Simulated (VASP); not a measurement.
Wanted: the native input for a VASP 6.6.1 run.

* Task: relaxation of cell and atoms
* Functional: PBE
* Potentials or basis: VASP PAW PBE potentials, release 64 (Cu)
* Cutoff: 600 eV
* k mesh: 21 × 21 × 21
* Occupations: fermi-dirac, width 0.1 eV
* Spin: no spin polarisation
* Target pressure: 260 GPa
* Dipole correction: no
* Further INCAR settings: ALGO = Normal; EDIFF = 1e-06; IBRION = 2; EDIFFG = -0.005; NSW = 60; ISIF = 3

The structure of Cu lies in POSCAR:

```
Cu
1.0
   -1.8714124532      1.8714124532      1.0292768493
    1.8714124532     -1.8714124532      1.0292768493
    1.8714124532      1.8714124532     -1.0292768493
Cu
2
Direct
   -0.3750000000     -0.1250000000     -0.2500000000
    0.3750000000      0.1250000000      0.2500000000
```

One way to write it, as run:

INCAR

```
  ALGO = Normal
  EDIFF = 1E-6
  EDIFFG = -0.005
  ENCUT = 600
  GGA = PE
  IBRION = 2
  ISIF = 3
  ISMEAR = -1
  LASPH = True
  LCHARG = False
  LREAL = False
  LWAVE = False
  NELM = 80
  NSW = 60
  PREC = Accurate
  PSTRESS = 2600.0
  SIGMA = 0.1
```

KPOINTS

```
k-points
0
Gamma
  21 21 21
```

Potentials or basis: VASP PAW PBE potentials, release 64 (Cu).

Command:

```console
$ cat potpaw_PBE.64/Cu/POTCAR > POTCAR
$ mpirun -np 1 vasp_std > vasp.out
```

Results of the run:

The relaxed volume is 7.50 Å³/atom. The relaxed cell is a = 2.896 Å, b = 2.896 Å, c = 2.896 Å, α = 97.16°, β = 97.16°, γ = 138.67°, the space group after relaxing (to 0.1 Å) is I4_1/amd (No. 141) and the energy change on relaxing (the run minimises the enthalpy) is -535.0 meV/atom. The ionic steps are 14, the pressure after relaxing is 260.0 GPa and the band gap on the k mesh is zero (bands 11 and 12 overlap by 7.06 eV).

Caveat: the cell is relaxed towards a set pressure, so the run minimises the enthalpy, not the energy.

Wall time 5.9 min on 1 thread of Intel(R) Xeon(R) 6975P-C (Granite Rapids) (shared host), peak memory 0.31 GiB.
